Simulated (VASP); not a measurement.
System: AsH3, in a box.

```xyz
4
Lattice="12.5572 0.0000 0.0000 0.0000 13.0572 0.0000 0.0000 0.0000 13.5572" Properties=species:S:1:pos:R:3 pbc="T T T"
As    6.6084    6.6540    6.2070
H     6.6435    5.3906    7.0736
H     6.9205    7.5293    7.4256
H     5.1030    6.8084    6.4488
```

Base run:

- Program: VASP 6.6.1
- Functional: r2SCAN
- Potentials or basis: VASP PAW PBE potentials, release 64 (As_d, H)
- Cutoff: 440 eV
- k mesh: 1 × 1 × 1
- Occupations: gaussian, width 0.005 eV
- Spin: no spin polarisation

Its results: gap between the frontier levels 6.77 eV; largest force 0.435 eV/Å.

Task: The run is repeated on the same cell with these changes: functional from r2SCAN to RPBE; cutoff from 440 eV to 400 eV; further incar settings from ALGO = Normal; EDIFF = 1e-06; NBANDS = 17 to ALGO = Normal; EDIFF = 1e-06; NBANDS = 17; NELMDL = -8. What comes out?

Result: Gap between the frontier levels 5.89 eV; largest force 0.039 eV/Å.

Caveats: the PAW data sets were made with another functional, which shifts forces and pressure a little.

Wall time of the runs with 4 atoms in the input: RPBE single point, 2.3 min on one MPI rank of Intel Xeon Platinum 8259CL (Skylake/Cascade Lake); r2SCAN single point, 6.6 min on one MPI rank of Intel Xeon Platinum 8375C (Ice Lake). Each time covers all that its run computed. The hosts were shared with other jobs, which can slow a run.
